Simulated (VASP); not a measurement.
CuSi32Ni32 (a cell with a defect): single point with PBE

The system is CuSi32Ni32 (a cell with a defect).

```xyz
65
Lattice="10.2768 0.0000 0.0000 5.1384 6.7941 0.0000 0.0000 0.0000 11.1970" Properties=species:S:1:pos:R:3 pbc="T T T"
Si    4.2268    2.5797    3.1936
Si    8.8891    5.9617    4.7359
Si    0.9555    0.8266    2.2972
Si    6.0938    4.3022    2.2972
Si    6.5569    5.9617    4.9795
Si    6.8136    2.5768    5.1453
Si    3.4708    4.2793    0.4395
Si    3.5504    0.8572    0.4638
Si    4.2409    2.6093    8.8845
Si    9.3614    5.9614    8.8887
Si    0.9496    0.8203    7.9304
Si    6.0882    4.3087    7.9304
Si    6.8361    5.9616   10.7406
Si    6.8112    2.5881   10.6676
Si    3.4653    4.2800    6.0475
Si    3.5292    1.0452    6.2114
Si    9.3658    2.5498    3.1932
Si   14.4635    5.9614    3.2396
Si    6.0981    0.9848    2.1431
Si   11.2351    4.1451    2.1415
Si   11.9355    5.9614    5.1051
Si   11.9514    2.5524    5.1452
Si    8.6893    4.2719    0.4640
Si    8.6088    0.8500    0.4391
Si    9.3793    2.5197    8.8847
Si   14.4914    5.9615    8.8564
Si    6.0353    0.8775    7.8984
Si   11.1740    4.2515    7.8986
Si   11.9767    5.9616   10.6122
Si   11.9499    2.5408   10.6676
Si    8.6670    4.0840    6.2116
Si    8.6038    0.8489    6.0481
Ni    2.6195    0.9331    3.8546
Ni    7.7585    4.1958    3.8540
Ni    2.5439    2.5318    1.6967
Ni    7.7523    5.9611    1.7357
Ni    5.1504    4.2238    4.5076
Ni    5.1919    1.0198    4.5897
Ni    5.0976    5.9618    1.0384
Ni    5.1016    2.6536    0.9778
Ni    2.6455    0.8560    9.4357
Ni    7.7838    4.2729    9.4359
Ni    2.5090    2.6312    7.3868
Ni    7.7058    5.9617    7.2696
Ni    5.2047    4.3068   10.1345
Ni    5.2003    0.9104   10.0809
Ni    5.0893    5.9613    6.6488
Ni    5.1153    2.6464    6.6696
Ni    7.7173    0.8717    3.8160
Ni   12.8547    4.2572    3.8152
Ni    7.6827    2.5979    1.6966
Ni   12.7628    5.9618    1.6986
Ni   10.3297    4.1104    4.5901
Ni   10.2882    0.9052    4.5075
Ni   10.2710    5.9614    0.7700
Ni   10.2401    2.4745    0.9775
Ni    7.7603    0.8697    9.4153
Ni   12.8989    4.2592    9.4155
Ni    7.6472    2.4977    7.3872
Ni   12.7842    5.9615    7.3239
Ni   10.3389    4.2185   10.0812
Ni   10.3431    0.8223   10.1345
Ni   10.2199    5.9616    6.6366
Ni   10.2536    2.4829    6.6699
Cu    5.0874   -0.8308    3.0318
```

- Program: VASP 6.6.1
- Task: single point
- Functional: PBE
- Potentials or basis: VASP PAW PBE potentials, release 64 (Si, Ni, Cu)
- Cutoff: 520 eV
- k mesh: 2 × 2 × 2
- Occupations: methfessel-paxton, width 0.1 eV
- Spin: no spin polarisation

* Pressure: 3.5 GPa
* Largest force: 0.023 eV/Å
* Band gap on the k mesh: zero (an odd number of electrons rules out a gap without spin polarisation)

Forces in eV/Å, atoms in the order of the input:
```
Si   0.001  0.000 -0.001
Si  -0.021  0.000  0.009
Si  -0.002  0.003  0.004
Si  -0.007 -0.004  0.000
Si   0.015  0.000  0.004
Si   0.000 -0.001  0.002
Si  -0.001  0.000  0.002
Si   0.001  0.006  0.004
Si   0.001  0.004  0.002
Si   0.006  0.000  0.003
Si   0.001 -0.002 -0.004
Si  -0.001 -0.003 -0.004
Si   0.000 -0.001 -0.009
Si   0.003 -0.001 -0.005
Si  -0.002  0.000  0.000
Si   0.001 -0.011 -0.001
Si   0.002 -0.001  0.003
Si   0.003 -0.001  0.001
Si   0.003  0.007 -0.020
Si   0.004  0.005 -0.009
Si   0.011  0.001  0.014
Si  -0.002  0.003  0.001
Si  -0.001 -0.009 -0.001
Si   0.000 -0.001  0.003
Si  -0.001 -0.003  0.003
Si  -0.003  0.000  0.001
Si   0.002 -0.001 -0.009
Si  -0.001  0.001 -0.010
Si   0.011 -0.001 -0.007
Si   0.000  0.001 -0.004
Si   0.002  0.011  0.001
Si  -0.001  0.001  0.001
Ni   0.007  0.011 -0.009
Ni   0.004 -0.010 -0.005
Ni  -0.006 -0.007  0.001
Ni  -0.005  0.005  0.016
Ni   0.004 -0.006 -0.006
Ni   0.012 -0.001  0.002
Ni  -0.013 -0.002 -0.006
Ni  -0.016  0.010 -0.008
Ni   0.013 -0.003  0.001
Ni   0.014  0.002  0.001
Ni  -0.020  0.006  0.011
Ni  -0.017  0.000  0.002
Ni   0.009 -0.001  0.006
Ni   0.015 -0.004  0.012
Ni  -0.018  0.001  0.001
Ni  -0.004  0.007 -0.001
Ni   0.007  0.005 -0.004
Ni   0.009 -0.003 -0.001
Ni  -0.008  0.005  0.002
Ni  -0.010 -0.002  0.006
Ni   0.015  0.001 -0.005
Ni   0.009  0.006 -0.004
Ni  -0.021  0.002 -0.003
Ni  -0.017 -0.006 -0.007
Ni   0.012  0.003 -0.003
Ni   0.011 -0.003 -0.003
Ni  -0.018 -0.005  0.009
Ni  -0.015  0.000  0.004
Ni   0.016  0.004  0.009
Ni   0.010 -0.002  0.005
Ni   0.000  0.000  0.013
Ni  -0.006 -0.006 -0.002
Cu   0.000 -0.015 -0.008
```

Stress tensor (GPa, compression positive):
```
 3.54  0.01 -0.80
 0.01  3.58  0.00
-0.80  0.00  3.25
```

Levels at points of the mesh, in eV from the Fermi level:
| k point | band 227 | band 228 | band 229 | band 230 | band 231 | band 232 | band 233 | band 234 |
| --- | --- | --- | --- | --- | --- | --- | --- | --- |
| (0.00, 0.00, 0.00) | -0.35 | -0.30 | -0.30 | -0.12 | -0.04 | 0.29 | 0.31 | 0.63 |
| (0.50, 0.00, 0.00) | -0.08 | -0.04 | -0.01 | 0.05 | 0.06 | 0.42 | 0.46 | 0.51 |
| (0.50, 0.50, 0.00) | -0.08 | -0.04 | -0.01 | 0.05 | 0.06 | 0.42 | 0.46 | 0.51 |
| (0.00, 0.50, 0.00) | 0.35 | 0.40 | 0.40 | 0.47 | 0.52 | 0.54 | 0.56 | 0.58 |
| (0.00, 0.00, 0.50) | -0.43 | -0.33 | -0.28 | -0.22 | -0.15 | -0.11 | -0.04 | 0.52 |
| (0.50, 0.00, 0.50) | -0.35 | -0.31 | -0.22 | -0.06 | -0.01 | 0.07 | 0.10 | 0.80 |
| (0.50, 0.50, 0.50) | -0.35 | -0.31 | -0.22 | -0.06 | -0.01 | 0.07 | 0.11 | 0.80 |
| (0.00, 0.50, 0.50) | -0.20 | -0.14 | -0.10 | 0.89 | 0.99 | 1.00 | 1.07 | 1.12 |

It took 14 min on 1 × NVIDIA H100 80GB with 1 thread of Intel(R) Xeon(R) Platinum 8481C CPU @ 2.70GHz (Sapphire Rapids), on a shared host, peak memory 2.3 GiB.

Caveat: the k points lie up to 0.38 Å⁻¹ apart, too coarse for converged energies and pressures of a metal; an odd number of electrons without spin polarisation forces a metal; a magnetic or distorted state may lie lower. Spin polarisation is off, so any magnetic state and its effect on volume and gap are missing.
